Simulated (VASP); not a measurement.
Crystal: CdMo.

```xyz
2
Lattice="3.1350 0.0000 0.0000 0.0000 3.1350 0.0000 0.0000 0.0000 4.1091" Properties=species:S:1:pos:R:3 pbc="T T T"
Cd    1.5675    1.5675    2.0545
Mo    0.0000    0.0000    0.0000
```

```yaml
Program: VASP 6.6.1
Task: relaxation of cell and atoms
Functional: PBE
Potentials_or_basis: VASP PAW PBE potentials, release 64 (Cd, Mo_sv)
Cutoff: 600 eV
k_mesh: 6 × 6 × 4
Occupations: gaussian, width 0.1 eV
Spin: no spin polarisation
```

At the start: pressure -13.5 GPa; volume 20.19 Å³/atom.

Problem. How do energy, volume and symmetry change on relaxing?

Solution. Over 11 steps the energy falls by 357.5 meV/atom and the volume is 17.79 Å³/atom (-11.9 %); space group P4/mmm (No. 123, to 0.1 Å) before and after.

The path:
```csv
step,energy change (eV),largest force (eV/Å),pressure (GPa),volume (Å³)
1,0.0000,0.0000,-13.54,40.38
2,-0.1037,0.0000,26.46,31.15
3,-0.3228,0.0000,3.20,34.81
4,-0.5508,0.0000,6.45,34.00
5,-0.3452,0.0000,24.89,31.81
6,-0.6188,0.0000,9.81,33.44
7,-0.6150,0.0000,13.26,32.96
8,-0.6874,0.0000,2.72,35.16
9,-0.6899,0.0000,4.19,34.79
10,-0.7124,0.0000,1.24,35.31
11,-0.7151,0.0000,-0.16,35.59
```

Final structure:
```yaml
crystal:
  lattice:
    - [2.74709, 0.00000, 0.00000]
    - [0.00000, 2.74709, 0.00000]
    - [0.00000, 0.00000, 4.71564]
  atoms:
    - { symbol: Cd, position: [0.50000, 0.50000, 0.50000] }
    - { symbol: Mo, position: [0.00000, 0.00000, 0.00000] }
```

Caveat: the k points lie up to 0.38 Å⁻¹ apart in the final cell, too coarse for converged energies and pressures of a metal.

The PBE cell relaxation behind this (2 atoms in its input) needed 4.3 min of wall time on one MPI rank of virtual AMD Turin. Launch command: `mpirun -np 1 vasp_std > vasp.out`. The host was shared with other jobs.
